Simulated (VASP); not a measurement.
# Ta (Fd-3m) in VASP: a series of runs

Ta is run at these levels: r2SCAN; tasks: relaxation of cell and atoms, single point.

All numbers are computed with VASP 6.6.1; they aren't measurements. Logs are shortened: lines on timing, memory, paths and dates and some standing lists are left out, and cuts for length are marked.

**1. The cell of the first run**

The structure is cubic, space group Fd-3m (No. 227). Conventional cell: a = 6.062 Å, b = 6.062 Å, c = 6.062 Å, α = 90.00°, β = 90.00°, γ = 90.00°. Within 3.5 Å of Ta (site symmetry -43m) lie 4 Ta at 2.62 Å.

This isn't the form of Ta at room conditions, which is bcc.

**2. Relaxation of cell and atoms, r2SCAN**

The input, POSCAR:

```
Ta
1.0
    0.0000000000      3.0308128096      3.0308128096
    3.0308128096      0.0000000000      3.0308128096
    3.0308128096      3.0308128096      0.0000000000
Ta
2
Direct
    1.0000000000      1.0000000000      1.0000000000
    0.2500000000      0.2500000000      0.2500000000
```

The input, INCAR.step1:

```
PREC     = Accurate       # precision mode
ENCUT    = 550            # plane-wave cutoff, eV
ISMEAR   = -1             # smearing method
SIGMA    = 0.05           # smearing width, eV
LREAL    = False          # projectors in reciprocal space
LASPH    = True           # aspherical terms in the spheres
NELM     = 120            # most SCF steps
GGA      = PE             # functional
ALGO     = Normal         # electronic algorithm
EDIFF    = 1E-5           # SCF threshold, eV
LWAVE    = True           # write WAVECAR
LCHARG   = False          # write CHGCAR
GGA_COMPAT= False        
IBRION   = 2              # ionic algorithm
ISIF     = 3              # what is computed and relaxed
EDIFFG   = -0.005         # ionic threshold
NELMIN   = 4            
NSW      = 100            # ionic steps
```

The input, INCAR.step2:

```
PREC     = Accurate       # precision mode
ENCUT    = 550            # plane-wave cutoff, eV
EDIFF    = 1E-7           # SCF threshold, eV
ISMEAR   = -1             # smearing method
SIGMA    = 0.05           # smearing width, eV
LREAL    = False          # projectors in reciprocal space
LASPH    = True           # aspherical terms in the spheres
NELM     = 120            # most SCF steps
ALGO     = Normal         # electronic algorithm
ISIF     = 3              # what is computed and relaxed
LWAVE    = False          # write WAVECAR
LCHARG   = False          # write CHGCAR
METAGGA  = R2SCAN         # meta-GGA
LMIXTAU  = True         
IBRION   = 2              # ionic algorithm
NSW      = 50             # ionic steps
EDIFFG   = -0.01          # ionic threshold
ISTART   = 1            
GGA_COMPAT= False        
NELMIN   = 4
```

The input, KPOINTS:

```
Automatic mesh
0
Gamma
  6 6 6
```

Potentials or basis: VASP PAW PBE potentials, release 64 (Ta_pv).

Launch:

```sh
$ cat potpaw_PBE.64/Ta_pv/POTCAR > POTCAR
$ cp INCAR.step1 INCAR
$ mpirun -np 1 vasp_std > vasp.out
$ cp INCAR.step2 INCAR
$ mpirun -np 1 vasp_std > vasp.out
```

OUTCAR:

```text
PREC = Accurate
   ENCUT = 550
   EDIFF = 1E-7
   ISMEAR = -1
   LREAL = False
   LASPH = True
   NELM = 120
   ISIF = 3
   METAGGA = R2SCAN
   IBRION = 2
   NSW = 50
   EDIFFG = -0.01
   ISTART = 1
   NELMIN = 4

 ion  position               nearest neighbor table
   1  0.000  0.000  0.000-   2 2.62   2 2.62   2 2.62   2 2.62
   2  0.250  0.250  0.250-   1 2.62   1 2.62   1 2.62   1 2.62

  LATTYP: Found a face centered cubic cell.
 ALAT       =     6.0616256192

  Lattice vectors:

 A1 = (   0.0000000000,   3.0308128096,   3.0308128096)
 A2 = (   3.0308128096,   0.0000000000,   3.0308128096)
 A3 = (   3.0308128096,   3.0308128096,   0.0000000000)

Analysis of symmetry for initial positions (statically):
=====================================================================
 Subroutine PRICEL returns:
 Original cell was already a primitive cell.

 Routine SETGRP: Setting up the symmetry group for a
 face centered cubic supercell.

 Subroutine GETGRP returns: Found 48 space group operations
 (whereof 24 operations were pure point group operations)
 out of a pool of 48 trial point group operations.

The static configuration has the point symmetry T_d .
 The point group associated with its full space group is O_h .

Analysis of symmetry for dynamics (positions and initial velocities):
=====================================================================
 Subroutine PRICEL returns:
 Original cell was already a primitive cell.

 Routine SETGRP: Setting up the symmetry group for a
 face centered cubic supercell.

 Subroutine GETGRP returns: Found 48 space group operations
 (whereof 24 operations were pure point group operations)
 out of a pool of 48 trial point group operations.

The dynamic configuration has the point symmetry T_d .
 The point group associated with its full space group is O_h .

 Subroutine INISYM returns: Found 48 space group operations
 (whereof 24 operations are pure point group operations),
 and found     1 'primitive' translations

----------------------------------------------------------------------------------------

                                     Primitive cell

  volume of cell :      55.6810

  direct lattice vectors                    reciprocal lattice vectors
     0.000000000  3.030812810  3.030812810    -0.164972247  0.164972247  0.164972247
     3.030812810  0.000000000  3.030812810     0.164972247 -0.164972247  0.164972247
     3.030812810  3.030812810  0.000000000     0.164972247  0.164972247 -0.164972247

  length of vectors
     4.286216580  4.286216580  4.286216580     0.285740314  0.285740314  0.285740314

  position of ions in fractional coordinates (direct lattice)
     0.000000000  0.000000000  0.000000000
     0.250000000  0.250000000  0.250000000

  ion indices of the primitive-cell ions
   primitive index   ion index
                 1           1
                 2           2

----------------------------------------------------------------------------------------

 KPOINTS: Automatic mesh

Automatic generation of k-mesh.
 Grid dimensions read from file:
 generate k-points for:    6    6    6

 Generating k-lattice:

  Cartesian coordinates                     Fractional coordinates (reciprocal lattice)
    -0.027495375  0.027495375  0.027495375     0.166666667  0.000000000  0.000000000
     0.027495375 -0.027495375  0.027495375     0.000000000  0.166666667  0.000000000
     0.027495375  0.027495375 -0.027495375     0.000000000  0.000000000  0.166666667

  Length of vectors
     0.047623386  0.047623386  0.047623386

  Shift w.r.t. Gamma in fractional coordinates (k-lattice)
     0.000000000  0.000000000  0.000000000

 Subroutine IBZKPT returns following result:
 ===========================================

 Found     16 irreducible k-points:

 Following reciprocal coordinates:
            Coordinates               Weight
  0.000000  0.000000  0.000000      1.000000
  0.166667  0.000000  0.000000      8.000000
  0.333333  0.000000  0.000000      8.000000
  0.500000  0.000000  0.000000      4.000000
  0.166667  0.166667  0.000000      6.000000
  0.333333  0.166667  0.000000     24.000000
[... 8 lines left out ...]
 -0.333333  0.333333  0.166667     24.000000
 -0.333333  0.500000  0.166667     12.000000
   k-points           NKPTS =     16   k-points in BZ     NKDIM =     16   number of bands    NBANDS=     15
   number of dos      NEDOS =    301   number of ions     NIONS =      2
   total plane-waves  NPLWV =  46656
   dimension x,y,z NGX =    36 NGY =   36 NGZ =   36
   dimension x,y,z NGXF=    72 NGYF=   72 NGZF=   72
   ions per type =               2
   NGX,Y,Z   is equivalent  to a cutoff of  13.96, 13.96, 13.96 a.u.
   NGXF,Y,Z  is equivalent  to a cutoff of  27.93, 27.93, 27.93 a.u.
 SYSTEM =  unknown system
   PREC   = accura    normal or accurate (medium, high low for compatibility)
   ISTART =      1    job   : 0-new  1-cont  2-samecut
   ICHARG =      0    charge: 1-file 2-atom 10-const
   ISPIN  =      1    spin polarized calculation?
   LNONCOLLINEAR =      F non collinear calculations
   LSORBIT =      F    spin-orbit coupling
   LASPH  =      T    aspherical Exc in radial PAW
   ENCUT  =  550.0 eV  40.42 Ry    6.36 a.u.   8.20  8.20  8.20*2*pi/ulx,y,z
   NELM   =    120;   NELMIN=  4; NELMDL=  0     # of ELM steps
   EDIFF  = 0.1E-06   stopping-criterion for ELM
   LREAL  =      F    real-space projection
   EDIFFG = -.1E-01   stopping-criterion for IOM
   NSW    =     50    number of steps for IOM
   IBRION =      2    ionic relax: 0-MD 1-quasi-New 2-CG
   NFREE  =      1    steps in history (QN), initial steepest desc. (CG)
   ISIF   =      3    stress and relaxation
   ISYM   =      2    0-nonsym 1-usesym 2-fastsym
   POTIM  = 0.5000    time-step for ionic-motion
   TEBEG  =    0.0;   TEEND  =   0.0 temperature during run
   PSTRESS=    0.0 pullay stress
   NELECT =      22.0000    total number of electrons
   NUPDOWN=      -1.0000    fix difference up-down
   EMIN   =  10.00;   EMAX   =-10.00  energy-range for DOS
   EFERMI =   0.00;   METHOD = LEGACY
   ISMEAR =    -1;   SIGMA  =   0.05  broadening in eV -4-tet -1-fermi 0-gaus
   EFERMI_NEDOS =   21; number of points for ismear=-14 and -15
   IALGO  =     38    algorithm
   IMIX   =      4    mixing-type and parameters
     AMIX     =   0.40;   BMIX     =  1.00
     AMIX_MAG =   1.60;   BMIX_MAG =  1.00
  volume/ion in A,a.u.               =      27.84       187.88
  Fermi-wavevector in a.u.,A,eV,Ry     =   1.201287  2.270102 19.634423  1.443089
  Thomas-Fermi vector in A             =   2.337099
   LORBIT       =      0    0 simple, 1 ext, 2 COOP (PROOUT), +10 PAW based schemes
   METAGGA = R2SCAN    functional components
   LHFCALC =     F    Hartree Fock is set to
   AEXX    =    0.0000 exact exchange contribution
   IVDW    =     0    specifies the selected vdW correction
   LEPSILON=     F    determine dielectric tensor
   LRPA    =     F    only Hartree local field effects (RPA)
 conjugate gradient relaxation of ions
 non-spin polarized calculation
  energy-cutoff  :      550.00
  volume of cell :       55.68
 maximum number of plane-waves:      1660
 NGX is ok and might be reduce to    36

 number of electron      22.0000003 magnetization

 Free energy of the ion-electron system (eV)
  ---------------------------------------------------
  ext. energy  EPLUGINS =         0.00000000
  ---------------------------------------------------
  free energy    TOTEN  =       -90.95853016 eV

  energy without entropy =      -90.92401646  energy(sigma->0) =      -90.94127331

 E-fermi :   2.0026     XC(G=0): -10.8128

 val. band max:        1.9894497901   @ k =  -0.3333   0.3333   0.1667
 cond. band min:       2.0353184622   @ k =   0.3333   0.0000   0.0000
 fundamental gap:      0.0458686722
 Fermi energy:         2.0025569971

 k-point     1 :       0.0000    0.0000    0.0000
  band No.  band energies     occupation
      1     -33.2725      2.00000
      2     -33.2725      2.00000
      3     -33.2725      2.00000
      4     -32.3769      2.00000
      5     -32.3769      2.00000
      6     -32.3769      2.00000
      7      -3.8503      2.00000
      8       1.0478      2.00000
      9       1.0478      2.00000
     10       1.6666      1.99759
     11       1.6666      1.99759
     12       1.6666      1.99759
     13       4.1929      0.00000
     14       4.1929      0.00000
     15       4.1929      0.00000

 k-point     2 :       0.1667    0.0000    0.0000
  band No.  band energies     occupation
      1     -33.2990      2.00000
      2     -33.2990      2.00000
      3     -33.2691      2.00000
      4     -32.3847      2.00000
      5     -32.3486      2.00000
      6     -32.3486      2.00000
      7      -3.3878      2.00000
      8       0.8405      2.00000
      9       0.8405      2.00000
     10       1.6000      1.99936
     11       2.0617      0.46877
     12       2.0617      0.46877
     13       3.3814      0.00000
     14       4.1785      0.00000
     15       4.1785      0.00000

 k-point     3 :       0.3333    0.0000    0.0000
  band No.  band energies     occupation
      1     -33.3476      2.00000
      2     -33.3476      2.00000
      3     -33.2638      2.00000
      4     -32.3986      2.00000
      5     -32.2962      2.00000
      6     -32.2962      2.00000
      7      -2.2030      2.00000
      8       0.8820      2.00000
      9       0.8820      2.00000
     10       1.4498      1.99997
     11       2.0353      0.68362
     12       2.0412      0.63187
     13       2.0412      0.63187
     14       4.7193      0.00000
     15       4.7193      0.00000
[... 199 lines left out ...]
 k-point    15 :      -0.3333    0.3333    0.1667
  band No.  band energies     occupation
      1     -33.4783      2.00000
      2     -33.4313      2.00000
      3     -33.0031      2.00000
      4     -32.6649      2.00000
      5     -32.2080      2.00000
      6     -32.1652      2.00000
      7      -0.2385      2.00000
      8      -0.0242      2.00000
      9       0.3982      2.00000
     10       1.2756      2.00000
     11       1.9894      1.13033
     12       2.3596      0.00158
     13       3.4224      0.00000
     14       3.9129      0.00000
     15       5.2766      0.00000

 k-point    16 :      -0.3333    0.5000    0.1667
  band No.  band energies     occupation
      1     -33.4711      2.00000
      2     -33.4711      2.00000
      3     -32.8366      2.00000
      4     -32.8366      2.00000
      5     -32.1678      2.00000
      6     -32.1678      2.00000
      7      -0.0204      2.00000
      8      -0.0204      2.00000
      9       0.8076      2.00000
     10       0.8076      2.00000
     11       2.3161      0.00378
     12       2.3161      0.00378
     13       3.4112      0.00000
     14       3.4112      0.00000
     15       6.7829      0.00000

------------------------ aborting loop because EDIFF is reached ----------------------------------------

  FORCE on cell =-STRESS in cart. coord.  units (eV):
  Direction    XX          YY          ZZ          XY          YZ          ZX
  --------------------------------------------------------------------------------------
  -------------------------------------------------------------------------------------
  Total       -0.0086087     -0.0086087     -0.0086087     -0.0000000     -0.0000000      0.0000000
  in kB       -0.2477092     -0.2477092     -0.2477092     -0.0000000     -0.0000000      0.0000000
  external PRESSURE =      -0.2477092 kB  Pullay stress =       0.0000000 kB

 VOLUME and BASIS-vectors are now :
 -----------------------------------------------------------------------------
  energy-cutoff  :      550.00
  volume of cell :       55.68
      direct lattice vectors                 reciprocal lattice vectors
     0.000000000  3.030812810  3.030812810    -0.164972247  0.164972247  0.164972247
     3.030812810  0.000000000  3.030812810     0.164972247 -0.164972247  0.164972247
     3.030812810  3.030812810  0.000000000     0.164972247  0.164972247 -0.164972247

 POSITION                                       TOTAL-FORCE (eV/Angst)
 -----------------------------------------------------------------------------------
      0.00000      0.00000      0.00000        -0.000000     -0.000000     -0.000000
      1.51541      1.51541      1.51541         0.000000      0.000000      0.000000
 -----------------------------------------------------------------------------------
    total drift:                                0.000000      0.000000      0.000000

  FREE ENERGIE OF THE ION-ELECTRON SYSTEM (eV)
  ---------------------------------------------------
  free  energy   TOTEN  =       -90.9585301592 eV

  energy  without entropy=      -90.9240164572  energy(sigma->0) =      -90.94127331

 reached required accuracy - stopping structural energy minimisation
```

It took 3.2 min on 1 thread of Intel Xeon 8481C, shared host; peak memory 0.21 GiB.

What came out:

* Free energy: -90.9585 eV
* Pressure after relaxing: 0.0 GPa
* Band gap on the k mesh: zero (bands 11 and 12 overlap by 0.69 eV)

Final structure:
```
Ta
1.0
     0.00000    3.03081    3.03081
     3.03081    0.00000    3.03081
     3.03081    3.03081    0.00000
Ta
2
Direct
  0.00000 0.00000 0.00000
  0.25000 0.25000 0.25000
```

Caveat: the relaxation stopped at its first step, so nothing moved; the PAW data sets were made with another functional, which shifts forces and pressure a little; spin-orbit coupling is left out, which moves the levels of the heavy elements.

**3. Single point, r2SCAN**

This run uses another cell than the first one, of 27.99 Å³/atom.

The input, POSCAR:

```
Ta
1.0
    0.0000000000      3.0361038230      3.0361038230
    3.0361038230      0.0000000000      3.0361038230
    3.0361038230      3.0361038230      0.0000000000
Ta
2
Direct
    1.0000000000      1.0000000000      1.0000000000
    0.2500000000      0.2500000000      0.2500000000
```

The input, INCAR.step1:

```
SYSTEM = Ta
PREC = Accurate ; ENCUT = 550
ISMEAR = -1 ; SIGMA = 0.05
LREAL = .FALSE. ; LASPH = .TRUE.
NELM = 120 ; NBANDS = 18
GGA = PE ; ALGO = Normal
EDIFF = 1E-5 ; LWAVE = .TRUE.
LCHARG = .FALSE. ; GGA_COMPAT = .FALSE.
```

The input, INCAR.step2:

```
SYSTEM = Ta
PREC = Accurate ; ENCUT = 550
EDIFF = 1E-6 ; ISMEAR = -1
SIGMA = 0.05 ; LREAL = .FALSE.
LASPH = .TRUE. ; NELM = 120
ALGO = Normal ; ISIF = 2
LWAVE = .FALSE. ; LCHARG = .FALSE.
METAGGA = R2SCAN ; LMIXTAU = .TRUE.
NBANDS = 18 ; ISTART = 1
GGA_COMPAT = .FALSE.
```

The input, KPOINTS:

```
regular mesh
0
G
  6 6 6
  0 0 0
```

Potentials or basis: VASP PAW PBE potentials, release 64 (Ta_pv).

Launch:

```sh
$ cat potpaw_PBE.64/Ta_pv/POTCAR > POTCAR
$ cp INCAR.step1 INCAR
$ mpirun -np 1 vasp_std > vasp.out
$ cp INCAR.step2 INCAR
$ mpirun -np 1 vasp_std > vasp.out
```

Wall time 93 s (1 thread of AMD EPYC (Zen 3), shared host); peak memory 0.18 GiB.

It converged, with:

* Free energy: -90.9582 eV
* Pressure: -0.4 GPa
* Band gap on the k mesh: zero (bands 11 and 12 overlap by 0.68 eV)

Levels at points of the mesh, in eV from the Fermi level:
```tsv
k point	band 9	band 10	band 11	band 12	band 13	band 14
(0.00, 0.00, 0.00)	-0.94	-0.34	-0.34	-0.34	2.18	2.18
(0.50, 0.00, 0.00)	-0.83	-0.83	-0.37	-0.37	-0.14	3.41
(0.50, 0.50, 0.00)	-1.07	-1.07	-0.26	-0.26	2.03	2.03
```

Caveat: the PAW data sets were made with another functional, which shifts forces and pressure a little; spin-orbit coupling is left out, which moves the levels of the heavy elements.

(Continued in part 2 of 2.)

The gap in the log of VASP goes by the Fermi energy; the results here count the filled bands.